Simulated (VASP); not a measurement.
# BaCa3O4 (Pm-3m) in VASP: single point with PBE

Aim: the single point of BaCa3O4 with PBE.

All numbers are computed with VASP 6.6.1; they aren't measurements. Logs are shortened: lines on timing, memory, paths and dates and some standing lists are left out, and cuts for length are marked.

## Step 1: The cell of the first run

The structure is cubic, space group Pm-3m (No. 221). Conventional cell: a = 5.142 Å, b = 5.142 Å, c = 5.142 Å, α = 90.00°, β = 90.00°, γ = 90.00°. Ba (site symmetry m-3m) has 6 O at 2.57 Å within 3.4 Å. Ca (site symmetry 4/mmm) has 6 O at 2.57 Å within 3.4 Å. Within 3.4 Å of O (site symmetry 4/mmm) lie 2 Ba at 2.57 Å and 4 Ca at 2.57 Å. O (site symmetry m-3m) has 6 Ca at 2.57 Å within 3.4 Å.

## Step 2: Single point, PBE

File INCAR:

```
ALGO     = Normal         # electronic algorithm
EDIFF    = 1E-6           # SCF threshold, eV
ENCUT    = 1340           # plane-wave cutoff, eV
GGA      = PE             # functional
GGA_COMPAT= F            
ISIF     = 2              # what is computed and relaxed
ISMEAR   = -1             # smearing method
LASPH    = T              # aspherical terms in the spheres
LCHARG   = F              # write CHGCAR
LREAL    = F              # projectors in reciprocal space
LWAVE    = F              # write WAVECAR
NBANDS   = 42             # bands
NELM     = 120            # most SCF steps
PREC     = Accurate       # precision mode
SIGMA    = 0.05           # smearing width, eV
```

File KPOINTS:

```
k-points
0
Gamma
  5 5 5
```

File POSCAR:

```
BaCa3O4
1.0
    5.1420764296      0.0000000000      0.0000000000
    0.0000000000      5.1420764296      0.0000000000
    0.0000000000      0.0000000000      5.1420764296
Ba Ca O
1 3 4
Direct
    0.5000000000      0.5000000000      0.5000000000
    0.5000000000      0.0000000000      0.0000000000
    0.0000000000      0.5000000000      0.0000000000
    0.0000000000      0.0000000000      0.5000000000
    0.0000000000      0.5000000000      0.5000000000
    0.5000000000      0.0000000000      0.5000000000
    0.5000000000      0.5000000000      0.0000000000
    0.0000000000      0.0000000000      0.0000000000
```

Potentials or basis: VASP PAW PBE potentials, release 64 (Ba_sv, Ca_sv, O_h).

The run is started by

```bash
cat potpaw_PBE.64/Ba_sv/POTCAR potpaw_PBE.64/Ca_sv/POTCAR potpaw_PBE.64/O_h/POTCAR > POTCAR
mpirun -np 1 vasp_std > vasp.out
```

OUTCAR:

```text
EDIFF = 1E-6
   ENCUT = 1340
   GGA = PE
   ISIF = 2
   ISMEAR = -1
   LASPH = T
   LREAL = F
   NELM = 120
   PREC = Accurate

 ion  position               nearest neighbor table
   1  0.500  0.500  0.500-   5 2.57   6 2.57   7 2.57   7 2.57   6 2.57   5 2.57   2 3.64   3 3.64
                             2 3.64   2 3.64   4 3.64   3 3.64   2 3.64   3 3.64   4 3.64   4 3.64
   2  0.500  0.000  0.000-   1 3.64   1 3.64   1 3.64   1 3.64
   3  0.000  0.500  0.000-   1 3.64   1 3.64   1 3.64   1 3.64
   4  0.000  0.000  0.500-   1 3.64   1 3.64   1 3.64   1 3.64
   5  0.000  0.500  0.500-   1 2.57   1 2.57
   6  0.500  0.000  0.500-   1 2.57   1 2.57
   7  0.500  0.500  0.000-   1 2.57   1 2.57
   8  0.000  0.000  0.000-

  LATTYP: Found a simple cubic cell.
 ALAT       =     5.1420764296

  Lattice vectors:

 A1 = (   5.1420764296,   0.0000000000,   0.0000000000)
 A2 = (   0.0000000000,   5.1420764296,   0.0000000000)
 A3 = (   0.0000000000,   0.0000000000,   5.1420764296)

Analysis of symmetry for initial positions (statically):
=====================================================================
 Subroutine PRICEL returns:
 Original cell was already a primitive cell.

 Routine SETGRP: Setting up the symmetry group for a
 simple cubic supercell.

 Subroutine GETGRP returns: Found 48 space group operations
 (whereof 48 operations were pure point group operations)
 out of a pool of 48 trial point group operations.

The static configuration has the point symmetry O_h .

Analysis of symmetry for dynamics (positions and initial velocities):
=====================================================================
 Subroutine PRICEL returns:
 Original cell was already a primitive cell.

 Routine SETGRP: Setting up the symmetry group for a
 simple cubic supercell.

 Subroutine GETGRP returns: Found 48 space group operations
 (whereof 48 operations were pure point group operations)
 out of a pool of 48 trial point group operations.

The dynamic configuration has the point symmetry O_h .

 Subroutine INISYM returns: Found 48 space group operations
 (whereof 48 operations are pure point group operations),
 and found     1 'primitive' translations

----------------------------------------------------------------------------------------

                                     Primitive cell

  volume of cell :     135.9614

  direct lattice vectors                    reciprocal lattice vectors
     5.142076430  0.000000000  0.000000000     0.194473967  0.000000000  0.000000000
     0.000000000  5.142076430  0.000000000     0.000000000  0.194473967  0.000000000
     0.000000000  0.000000000  5.142076430     0.000000000  0.000000000  0.194473967

  length of vectors
     5.142076430  5.142076430  5.142076430     0.194473967  0.194473967  0.194473967

  position of ions in fractional coordinates (direct lattice)
     0.500000000  0.500000000  0.500000000
     0.500000000  0.000000000  0.000000000
     0.000000000  0.500000000  0.000000000
     0.000000000  0.000000000  0.500000000
     0.000000000  0.500000000  0.500000000
     0.500000000  0.000000000  0.500000000
     0.500000000  0.500000000  0.000000000
     0.000000000  0.000000000  0.000000000

  ion indices of the primitive-cell ions
   primitive index   ion index
                 1           1
                 2           2
                 3           3
                 4           4
                 5           5
                 6           6
                 7           7
                 8           8

----------------------------------------------------------------------------------------

 KPOINTS: k-points

Automatic generation of k-mesh.
 Grid dimensions read from file:
 generate k-points for:    5    5    5

 Generating k-lattice:

  Cartesian coordinates                     Fractional coordinates (reciprocal lattice)
     0.038894793  0.000000000  0.000000000     0.200000000  0.000000000  0.000000000
     0.000000000  0.038894793  0.000000000     0.000000000  0.200000000  0.000000000
     0.000000000  0.000000000  0.038894793     0.000000000  0.000000000  0.200000000

  Length of vectors
     0.038894793  0.038894793  0.038894793

  Shift w.r.t. Gamma in fractional coordinates (k-lattice)
     0.000000000  0.000000000  0.000000000

 Subroutine IBZKPT returns following result:
 ===========================================

 Found     10 irreducible k-points:

 Following reciprocal coordinates:
            Coordinates               Weight
  0.000000  0.000000  0.000000      1.000000
  0.200000  0.000000  0.000000      6.000000
  0.400000  0.000000  0.000000      6.000000
  0.200000  0.200000  0.000000     12.000000
  0.400000  0.200000  0.000000     24.000000
  0.400000  0.400000  0.000000     12.000000
  0.200000  0.200000  0.200000      8.000000
  0.400000  0.200000  0.200000     24.000000
  0.400000  0.400000  0.200000     24.000000
  0.400000  0.400000  0.400000      8.000000
   k-points           NKPTS =     10   k-points in BZ     NKDIM =     10   number of bands    NBANDS=     42
   number of dos      NEDOS =    301   number of ions     NIONS =      8
   total plane-waves  NPLWV = 262144
   dimension x,y,z NGX =    64 NGY =   64 NGZ =   64
   dimension x,y,z NGXF=   128 NGYF=  128 NGZF=  128
   ions per type =               1   3   4
   NGX,Y,Z   is equivalent  to a cutoff of  20.69, 20.69, 20.69 a.u.
   NGXF,Y,Z  is equivalent  to a cutoff of  41.38, 41.38, 41.38 a.u.
 SYSTEM =  unknown system
   PREC   = accura    normal or accurate (medium, high low for compatibility)
   ISTART =      0    job   : 0-new  1-cont  2-samecut
   ICHARG =      2    charge: 1-file 2-atom 10-const
   ISPIN  =      1    spin polarized calculation?
   LNONCOLLINEAR =      F non collinear calculations
   LSORBIT =      F    spin-orbit coupling
   LASPH  =      T    aspherical Exc in radial PAW
   ENCUT  = 1340.0 eV  98.49 Ry    9.92 a.u.  15.35 15.35 15.35*2*pi/ulx,y,z
   NELM   =    120;   NELMIN=  2; NELMDL= -5     # of ELM steps
   EDIFF  = 0.1E-05   stopping-criterion for ELM
   LREAL  =      F    real-space projection
   EDIFFG = 0.1E-04   stopping-criterion for IOM
   NSW    =      0    number of steps for IOM
   IBRION =     -1    ionic relax: 0-MD 1-quasi-New 2-CG
   NFREE  =      0    steps in history (QN), initial steepest desc. (CG)
   ISIF   =      2    stress and relaxation
   ISYM   =      2    0-nonsym 1-usesym 2-fastsym
   POTIM  = 0.5000    time-step for ionic-motion
   TEBEG  =    0.0;   TEEND  =   0.0 temperature during run
   PSTRESS=    0.0 pullay stress
   NELECT =      64.0000    total number of electrons
   NUPDOWN=      -1.0000    fix difference up-down
   EMIN   =  10.00;   EMAX   =-10.00  energy-range for DOS
   EFERMI =   0.00;   METHOD = LEGACY
   ISMEAR =    -1;   SIGMA  =   0.05  broadening in eV -4-tet -1-fermi 0-gaus
   EFERMI_NEDOS =   21; number of points for ismear=-14 and -15
   IALGO  =     38    algorithm
   IMIX   =      4    mixing-type and parameters
     AMIX     =   0.40;   BMIX     =  1.00
     AMIX_MAG =   1.60;   BMIX_MAG =  1.00
  volume/ion in A,a.u.               =      17.00       114.69
  Fermi-wavevector in a.u.,A,eV,Ry     =   1.273492  2.406551 22.065689  1.621782
  Thomas-Fermi vector in A             =   2.406313
   LORBIT       =      0    0 simple, 1 ext, 2 COOP (PROOUT), +10 PAW based schemes
   GGA     = PE    functional components
   LHFCALC =     F    Hartree Fock is set to
   AEXX    =    0.0000 exact exchange contribution
   IVDW    =     0    specifies the selected vdW correction
   LEPSILON=     F    determine dielectric tensor
   LRPA    =     F    only Hartree local field effects (RPA)
 non-spin polarized calculation
  energy-cutoff  :     1340.00
  volume of cell :      135.96
 maximum number of plane-waves:     15203
 NGX is ok and might be reduce to    64

 number of electron      64.0000001 magnetization

 Free energy of the ion-electron system (eV)
  ---------------------------------------------------
  ext. energy  EPLUGINS =         0.00000000
  ---------------------------------------------------
  free energy    TOTEN  =       -48.79029567 eV

  energy without entropy =      -48.79029567  energy(sigma->0) =      -48.79029567

 E-fermi :   3.9222     XC(G=0):  -9.8286

 val. band max:        2.7131145664   @ k =   0.0000   0.0000   0.0000
 cond. band min:       5.1261864942   @ k =   0.0000   0.0000   0.0000
 fundamental gap:      2.4130719278
 Fermi energy:         3.9222085430

 k-point     1 :       0.0000    0.0000    0.0000
  band No.  band energies     occupation
      1     -36.8283      2.00000
      2     -36.7885      2.00000
      3     -36.7885      2.00000
      4     -22.1024      2.00000
      5     -17.9525      2.00000
      6     -17.9525      2.00000
[... 34 lines left out ...]
     41       8.4074      0.00000
     42       8.5955      0.00000

 k-point     2 :       0.2000    0.0000    0.0000
  band No.  band energies     occupation
      1     -36.8249      2.00000
      2     -36.7918      2.00000
      3     -36.7884      2.00000
      4     -22.0975      2.00000
      5     -17.9481      2.00000
      6     -17.9406      2.00000
[... 34 lines left out ...]
     41       8.5655      0.00000
     42       8.6788      0.00000

 k-point     3 :       0.4000    0.0000    0.0000
  band No.  band energies     occupation
      1     -36.8170      2.00000
      2     -36.7994      2.00000
      3     -36.7883      2.00000
      4     -22.0896      2.00000
      5     -17.9216      2.00000
      6     -17.9160      2.00000
[... 34 lines left out ...]
     41       8.5514      0.00000
     42       8.5542      0.00000

 k-point     4 :       0.2000    0.2000    0.0000
  band No.  band energies     occupation
      1     -36.8217      2.00000
      2     -36.7929      2.00000
      3     -36.7902      2.00000
      4     -22.0919      2.00000
      5     -17.9753      2.00000
      6     -17.9285      2.00000
[... 34 lines left out ...]
     41       8.6026      0.00000
     42       8.7856      0.00000

 k-point     5 :       0.4000    0.2000    0.0000
  band No.  band energies     occupation
      1     -36.8143      2.00000
      2     -36.7994      2.00000
      3     -36.7907      2.00000
      4     -22.0828      2.00000
      5     -17.9824      2.00000
      6     -17.9394      2.00000
[... 34 lines left out ...]
     41       8.4324      0.00000
     42       8.7214      0.00000

 k-point     6 :       0.4000    0.4000    0.0000
  band No.  band energies     occupation
      1     -36.8078      2.00000
      2     -36.8000      2.00000
      3     -36.7961      2.00000
      4     -22.0717      2.00000
      5     -18.0276      2.00000
      6     -18.0035      2.00000
[... 34 lines left out ...]
     41       8.3216      0.00000
     42       8.8981      0.00000

 k-point     7 :       0.2000    0.2000    0.2000
  band No.  band energies     occupation
      1     -36.8189      2.00000
      2     -36.7928      2.00000
      3     -36.7928      2.00000
      4     -22.0855      2.00000
      5     -18.0056      2.00000
      6     -17.9270      2.00000
[... 34 lines left out ...]
     41       8.7181      0.00000
     42       8.7246      0.00000

 k-point     8 :       0.4000    0.2000    0.2000
  band No.  band energies     occupation
      1     -36.8121      2.00000
      2     -36.7993      2.00000
      3     -36.7927      2.00000
      4     -22.0752      2.00000
      5     -18.0315      2.00000
      6     -17.9582      2.00000
[... 34 lines left out ...]
     41       8.6459      0.00000
     42       8.6495      0.00000

 k-point     9 :       0.4000    0.4000    0.2000
  band No.  band energies     occupation
      1     -36.8066      2.00000
      2     -36.7999      2.00000
      3     -36.7971      2.00000
      4     -22.0627      2.00000
      5     -18.0842      2.00000
      6     -18.0148      2.00000
[... 34 lines left out ...]
     41       8.5046      0.00000
     42       9.0056      0.00000

 k-point    10 :       0.4000    0.4000    0.4000
  band No.  band energies     occupation
      1     -36.8036      2.00000
      2     -36.7998      2.00000
      3     -36.7998      2.00000
      4     -22.0480      2.00000
      5     -18.1501      2.00000
      6     -18.0319      2.00000
[... 34 lines left out ...]
     41       8.8340      0.00000
     42       9.0268      0.00000

------------------------ aborting loop because EDIFF is reached ----------------------------------------

  FORCE on cell =-STRESS in cart. coord.  units (eV):
  Direction    XX          YY          ZZ          XY          YZ          ZX
  --------------------------------------------------------------------------------------
  -------------------------------------------------------------------------------------
  Total       -1.6087252     -1.6087252     -1.6087252      0.0000000      0.0000000      0.0000000
  in kB      -18.9573167    -18.9573167    -18.9573167      0.0000000      0.0000000      0.0000000
  external PRESSURE =     -18.9573167 kB  Pullay stress =       0.0000000 kB

 VOLUME and BASIS-vectors are now :
 -----------------------------------------------------------------------------
  energy-cutoff  :     1340.00
  volume of cell :      135.96
      direct lattice vectors                 reciprocal lattice vectors
     5.142076430  0.000000000  0.000000000     0.194473967  0.000000000  0.000000000
     0.000000000  5.142076430  0.000000000     0.000000000  0.194473967  0.000000000
     0.000000000  0.000000000  5.142076430     0.000000000  0.000000000  0.194473967

 POSITION                                       TOTAL-FORCE (eV/Angst)
 -----------------------------------------------------------------------------------
      2.57104      2.57104      2.57104         0.000000      0.000000      0.000000
      2.57104      0.00000      0.00000         0.000000      0.000000      0.000000
      0.00000      2.57104      0.00000         0.000000      0.000000      0.000000
      0.00000      0.00000      2.57104         0.000000      0.000000      0.000000
      0.00000      2.57104      2.57104         0.000000      0.000000      0.000000
      2.57104      0.00000      2.57104         0.000000      0.000000      0.000000
      2.57104      2.57104      0.00000         0.000000      0.000000      0.000000
      0.00000      0.00000      0.00000         0.000000      0.000000      0.000000
 -----------------------------------------------------------------------------------
    total drift:                                0.000000      0.000000      0.000000

  FREE ENERGIE OF THE ION-ELECTRON SYSTEM (eV)
  ---------------------------------------------------
  free  energy   TOTEN  =       -48.7902956666 eV

  energy  without entropy=      -48.7902956666  energy(sigma->0) =      -48.79029567
```

It took 4.4 min on 1 thread of AMD EPYC 7R13 (Zen 3), shared host; peak memory 0.63 GiB.

What came out:

- Free energy: -48.7903 eV
- Pressure: -1.9 GPa
- Band gap on the k mesh: 2.41 eV

Levels at points of the mesh, in eV from the valence-band top:
| k point | band 28 | band 29 | band 30 | band 31 | band 32 | band 33 | band 34 | band 35 | band 36 | band 37 |
| --- | --- | --- | --- | --- | --- | --- | --- | --- | --- | --- |
| (0.00, 0.00, 0.00) | -1.03 | -1.03 | 0.00 | 0.00 | 0.00 | 2.41 | 2.41 | 2.41 | 2.72 | 4.72 |

Caveat: spin-orbit coupling is left out, which moves the levels of the heavy elements; an odd mesh through Γ misses points on the zone boundary, where band edges can lie.
